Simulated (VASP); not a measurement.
# InGa2As3 (Cmc2_1) in VASP: single point with PBEsol

Aim: the single point of InGa2As3 with PBEsol.

Program: VASP 6.6.1. These are calculated values, not measurements. Logs are shortened: lines on timing, memory, paths and dates and some standing lists are left out, and cuts for length are marked.

## (1) The cell of the first run

The structure is orthorhombic, space group Cmc2_1 (No. 36). The conventional cell has a = 12.237 Å, b = 7.073 Å, c = 6.724 Å, α = 90.00°, β = 90.00°, γ = 90.00°. Within 3.5 Å of In (site symmetry m) lie 4 As at 2.63 Å. Within 3.2 Å of Ga (site symmetry 1) lie 4 As at 2.45 to 2.46 Å. As (site symmetry 1) has 3 Ga at 2.45 to 2.46 Å and 1 In at 2.63 Å within 3.2 Å. Within 3.2 Å of As (site symmetry m) lie 2 Ga at 2.45 Å and 2 In at 2.63 Å.

## (2) Single point, PBEsol

INCAR reads:

```
PREC     = Accurate       # precision mode
ENCUT    = 520            # plane-wave cutoff, eV
EDIFF    = 1E-6           # SCF threshold, eV
ISMEAR   = 0              # smearing method
SIGMA    = 0.1            # smearing width, eV
LREAL    = False          # projectors in reciprocal space
LASPH    = True           # aspherical terms in the spheres
NELM     = 60             # most SCF steps
ALGO     = Normal         # electronic algorithm
ISIF     = 2              # what is computed and relaxed
LWAVE    = False          # write WAVECAR
LCHARG   = False          # write CHGCAR
GGA      = PS             # functional
NBANDS   = 66             # bands
```

KPOINTS reads:

```
regular mesh
0
Gamma
  4 4 4
```

POSCAR reads:

```
InGa2As3
1.0
    6.1182768506     -3.5365680082      0.0000000000
    6.1182768506      3.5365680082      0.0000000000
    0.0000000000      0.0000000000      6.7244048791
In Ga As
2 4 6
Direct
    0.3286146808      0.6713853192      0.9948292757
    0.6713853192      0.3286146808      0.4948292757
    0.0060284367      0.3326976921      0.9941159092
    0.6673023079      0.9939715633      0.9941159092
    0.9939715633      0.6673023079      0.4941159092
    0.3326976921      0.0060284367      0.4941159092
    0.0176142955      0.3340861862      0.3599073147
    0.6659138138      0.9823857045      0.3599073147
    0.9823857045      0.6659138138      0.8599073147
    0.3340861862      0.0176142955      0.8599073147
    0.3148431203      0.6851568797      0.3851252767
    0.6851568797      0.3148431203      0.8851252767
```

Potentials or basis: VASP PAW PBE potentials, release 64 (In_d, Ga_d, As).

On the command line:

```console
> cat potpaw_PBE.64/In_d/POTCAR potpaw_PBE.64/Ga_d/POTCAR potpaw_PBE.64/As/POTCAR > POTCAR
> mpirun -np 1 vasp_std > vasp.out
```

OUTCAR:

```text
PREC = Accurate
   ENCUT = 520
   EDIFF = 1E-6
   ISMEAR = 0
   LREAL = False
   LASPH = True
   NELM = 60
   ISIF = 2
   GGA = PS

 ion  position               nearest neighbor table
   1  0.329  0.671  0.995-  11 2.63  12 2.63   9 2.63  10 2.63
   2  0.671  0.329  0.495-  12 2.63  11 2.63   7 2.63   8 2.63
   3  0.006  0.333  0.994-  12 2.45  10 2.45   9 2.45   7 2.46
   4  0.667  0.994  0.994-  12 2.45   9 2.45  10 2.45   8 2.46
   5  0.994  0.667  0.494-  11 2.45   8 2.45   7 2.45   9 2.46
   6  0.333  0.006  0.494-  11 2.45   7 2.45   8 2.45  10 2.46
   7  0.018  0.334  0.360-   6 2.45   5 2.45   3 2.46   2 2.63
   8  0.666  0.982  0.360-   5 2.45   6 2.45   4 2.46   2 2.63
   9  0.982  0.666  0.860-   4 2.45   3 2.45   5 2.46   1 2.63
  10  0.334  0.018  0.860-   3 2.45   4 2.45   6 2.46   1 2.63
  11  0.315  0.685  0.385-   5 2.45   6 2.45   1 2.63   2 2.63
  12  0.685  0.315  0.885-   3 2.45   4 2.45   2 2.63   1 2.63

  LATTYP: Found a base centered orthorhombic cell.
 ALAT       =     7.0731360164
 B/A-ratio  =     1.7300040142
 C/A-ratio  =     0.9506963903

  Lattice vectors:

 A1 = (  -6.1182768506,  -3.5365680082,   0.0000000000)
 A2 = (   6.1182768506,  -3.5365680082,   0.0000000000)
 A3 = (   0.0000000000,   0.0000000000,   6.7244048791)

Analysis of symmetry for initial positions (statically):
=====================================================================
 Subroutine PRICEL returns:
 Original cell was already a primitive cell.

 Routine SETGRP: Setting up the symmetry group for a
 base centered orthorhombic supercell.

 Subroutine GETGRP returns: Found  4 space group operations
 (whereof  2 operations were pure point group operations)
 out of a pool of  8 trial point group operations.

The static configuration has the point symmetry C_1h.
 The point group associated with its full space group is C_2v.

Analysis of symmetry for dynamics (positions and initial velocities):
=====================================================================
 Subroutine PRICEL returns:
 Original cell was already a primitive cell.

 Routine SETGRP: Setting up the symmetry group for a
 base centered orthorhombic supercell.

 Subroutine GETGRP returns: Found  4 space group operations
 (whereof  2 operations were pure point group operations)
 out of a pool of  8 trial point group operations.

The dynamic configuration has the point symmetry C_1h.
 The point group associated with its full space group is C_2v.

[... 124 lines left out ...]
   PSTRESS=    0.0 pullay stress
   NELECT =     108.0000    total number of electrons
   NUPDOWN=      -1.0000    fix difference up-down
   EMIN   =  10.00;   EMAX   =-10.00  energy-range for DOS
   EFERMI =   0.00;   METHOD = LEGACY
   ISMEAR =     0;   SIGMA  =   0.10  broadening in eV -4-tet -1-fermi 0-gaus
   EFERMI_NEDOS =   21; number of points for ismear=-14 and -15
   IALGO  =     38    algorithm
   IMIX   =      4    mixing-type and parameters
     AMIX     =   0.40;   BMIX     =  1.00
     AMIX_MAG =   1.60;   BMIX_MAG =  1.00
  volume/ion in A,a.u.               =      24.25       163.65
  Fermi-wavevector in a.u.,A,eV,Ry     =   1.176480  2.223224 18.831883  1.384104
  Thomas-Fermi vector in A             =   2.312843
   LORBIT       =      0    0 simple, 1 ext, 2 COOP (PROOUT), +10 PAW based schemes
   GGA     = PS    functional components
   LHFCALC =     F    Hartree Fock is set to
   AEXX    =    0.0000 exact exchange contribution
   IVDW    =     0    specifies the selected vdW correction
   LEPSILON=     F    determine dielectric tensor
   LRPA    =     F    only Hartree local field effects (RPA)
 non-spin polarized calculation
 Gauss-broadening in eV      SIGMA  =   0.10
  energy-cutoff  :      520.00
  volume of cell :      291.00
 maximum number of plane-waves:      7874
 NGX is ok and might be reduce to    54

 number of electron     107.9999972 magnetization

 Free energy of the ion-electron system (eV)
  ---------------------------------------------------
  ext. energy  EPLUGINS =         0.00000000
  ---------------------------------------------------
  free energy    TOTEN  =       -53.16297064 eV

  energy without entropy =      -53.16172457  energy(sigma->0) =      -53.16234761

 E-fermi :   4.2039     XC(G=0):  -9.5965

 val. band max:        4.1141113389   @ k =   0.0000   0.0000   0.0000
 cond. band min:       4.2712029623   @ k =   0.0000   0.0000   0.0000
 fundamental gap:      0.1570916234
 Fermi energy:         4.2038970797

 k-point     1 :       0.0000    0.0000    0.0000
  band No.  band energies     occupation
      1     -10.8027      2.00000
      2     -10.8023      2.00000
      3     -10.8003      2.00000
      4     -10.7893      2.00000
      5     -10.7620      2.00000
      6     -10.7193      2.00000
[... 1438 lines left out ...]
     65       8.0832      0.00000
     66       8.0832      0.00000

------------------------ aborting loop because EDIFF is reached ----------------------------------------

  FORCE on cell =-STRESS in cart. coord.  units (eV):
  Direction    XX          YY          ZZ          XY          YZ          ZX
  --------------------------------------------------------------------------------------
  -------------------------------------------------------------------------------------
  Total        0.6874039      0.5932483      0.4980886      0.0000000      0.0000000      0.0000000
  in kB        3.7846665      3.2662699      2.7423456      0.0000000      0.0000000      0.0000000
  external PRESSURE =       3.2644273 kB  Pullay stress =       0.0000000 kB

 VOLUME and BASIS-vectors are now :
 -----------------------------------------------------------------------------
  energy-cutoff  :      520.00
  volume of cell :      291.00
      direct lattice vectors                 reciprocal lattice vectors
     6.118276851 -3.536568008  0.000000000     0.081722356 -0.141380004  0.000000000
     6.118276851  3.536568008  0.000000000     0.081722356  0.141380004  0.000000000
     0.000000000  0.000000000  6.724404879     0.000000000  0.000000000  0.148712045

 POSITION                                       TOTAL-FORCE (eV/Angst)
 -----------------------------------------------------------------------------------
      6.11828      1.21223      6.68963         0.000000     -0.000872     -0.015334
      6.11828     -1.21223      3.32743         0.000000      0.000872     -0.015334
      2.07242      1.15529      6.68484        -0.000689      0.002001     -0.023252
     10.16413      1.15529      6.68484         0.000689      0.002001     -0.023252
     10.16413     -1.15529      3.32264         0.000689     -0.002001     -0.023252
      2.07242     -1.15529      3.32264        -0.000689     -0.002001     -0.023252
      2.15180      1.11922      2.42016         0.003924     -0.000868      0.024406
     10.08475      1.11922      2.42016        -0.003924     -0.000868      0.024406
     10.08475     -1.11922      5.78236        -0.003924      0.000868      0.024406
      2.15180     -1.11922      5.78236         0.003924      0.000868      0.024406
      6.11828      1.30964      2.58974         0.000000      0.002655      0.013027
      6.11828     -1.30964      5.95194         0.000000     -0.002655      0.013027
 -----------------------------------------------------------------------------------
    total drift:                               -0.000000     -0.000000     -0.003435

  FREE ENERGIE OF THE ION-ELECTRON SYSTEM (eV)
  ---------------------------------------------------
  free  energy   TOTEN  =       -53.1629706414 eV

  energy  without entropy=      -53.1617245743  energy(sigma->0) =      -53.16234761
```

OSZICAR:

```text
N       E                     dE             d eps       ncg     rms          rms(c)
DAV:   1     0.110022421905E+04    0.11002E+04   -0.47211E+04  2996   0.217E+03
DAV:   2     0.165991565878E+03   -0.93423E+03   -0.90057E+03  2844   0.625E+02
DAV:   3    -0.370640561699E+02   -0.20306E+03   -0.19396E+03  3184   0.224E+02
DAV:   4    -0.538507453050E+02   -0.16787E+02   -0.16531E+02  3396   0.620E+01
DAV:   5    -0.545779094514E+02   -0.72716E+00   -0.72378E+00  3896   0.138E+01    0.957E+00
DAV:   6    -0.533497999090E+02    0.12281E+01   -0.22148E+00  3948   0.149E+01    0.477E+00
DAV:   7    -0.531709968358E+02    0.17880E+00   -0.11759E+00  3912   0.467E+00    0.146E+00
DAV:   8    -0.531641028776E+02    0.68940E-02   -0.22770E-01  3504   0.423E+00    0.651E-01
DAV:   9    -0.531620724892E+02    0.20304E-02   -0.18632E-02  3336   0.142E+00    0.454E-01
DAV:  10    -0.531628890242E+02   -0.81653E-03   -0.51902E-03  4706   0.365E-01    0.323E-01
DAV:  11    -0.531630356337E+02   -0.14661E-03   -0.39481E-04  3528   0.919E-02    0.110E-01
DAV:  12    -0.531629624825E+02    0.73151E-04   -0.35131E-04  3886   0.157E-01    0.579E-02
DAV:  13    -0.531629690058E+02   -0.65233E-05   -0.46028E-05  3286   0.340E-02    0.270E-02
DAV:  14    -0.531629701032E+02   -0.10974E-05   -0.30955E-06  2982   0.116E-02    0.253E-02
DAV:  15    -0.531629706414E+02   -0.53814E-06   -0.10276E-06  2074   0.108E-02
   1 F= -.53162971E+02 E0= -.53162348E+02  d E =-.124607E-02
```

stdout:

```text
POSCAR found type information on POSCAR InGaAs
 POSCAR found :  3 types and      12 ions
 scaLAPACK will be used
 -----------------------------------------------------------------------------
|                                                                             |
|                                                                             |
|     You enforced a specific xc type in the INCAR file but a different       |
|     I HOPE YOU KNOW WHAT YOU ARE DOING!                                     |
|                                                                             |
 -----------------------------------------------------------------------------

 LDA part: xc-table for (Slater+PW92), standard interpolation
 POSCAR, INCAR and KPOINTS ok, starting setup
 FFT: planning ... GRIDC
 FFT: planning ... GRID_SOFT
 FFT: planning ... GRID
 WAVECAR not read
 entering main loop
```

Wall time 8.7 min (1 thread of Intel Xeon 8481C, shared host); peak memory 0.59 GiB.

What came out:

```yaml
Free_energy: -53.1630 eV
Pressure: 0.3 GPa
Largest_force: 0.025 eV/Å
Band_gap_on_the_k_mesh: 0.16 eV
```

Forces on the atoms (eV/Å):
```
In   0.000 -0.001 -0.015
In   0.000  0.001 -0.015
Ga  -0.001  0.002 -0.023
Ga   0.001  0.002 -0.023
Ga   0.001 -0.002 -0.023
Ga  -0.001 -0.002 -0.023
As   0.004 -0.001  0.024
As  -0.004 -0.001  0.024
As  -0.004  0.001  0.024
As   0.004  0.001  0.024
As   0.000  0.003  0.013
As   0.000 -0.003  0.013
```

Caveat: semilocal functionals underestimate gaps, and a narrow one can read as zero; the PAW data sets were made with another functional, which shifts forces and pressure a little; spin-orbit coupling is left out, which moves the levels of the heavy elements.
